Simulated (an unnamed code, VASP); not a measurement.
Ru: VASP beside the unnamed code

```
Ru
1.0
     3.37932    0.00000    0.00000
    -1.68966    2.92657    0.00000
     0.00000    0.00000    5.57587
Ru
4
Direct
  0.33333 0.66667 0.43750
  0.66667 0.33333 0.93750
  0.66667 0.33333 0.56250
  0.33333 0.66667 0.06250
```

Alike in both runs: task relaxation of cell and atoms; functional r2SCAN; k mesh 6 × 6 × 4; occupations gaussian, width 0.1 eV; no spin polarisation.

|  | VASP | unnamed code |
| --- | --- | --- |
| version | VASP 6.6.1 | unnamed code |
| potentials or method | VASP PAW PBE potentials, release 64 (Ru_pv), cutoff 600 eV | scalar-relativistic, plane waves, PAW |
| valence electrons in the cell | 56 | 64 |

|  | VASP | unnamed code | unnamed code less VASP |
| --- | --- | --- | --- |
| gap on the k mesh at the Fermi level, each at its own relaxed structure (eV) | none | none | - |
| relaxed volume (Å³/atom) | 19.91 | 19.35 | -0.557 |
| relaxed length of the cell vector where the two differ most in proportion (Å) | 6.301 | 5.616 | -0.6859 |

VASP's potentials were made for PBE, not for r2SCAN. A gap of «none» marks a metal or a gap that the smearing closes. One of these differences is far larger than is usual between the two programs; its cause wasn't traced. VASP's potentials hold 56 valence electrons a cell and the unnamed code's 64, so a difference there can come from the potentials and not from the codes.

Noted on VASP's run: the volume moved by over 15 %.
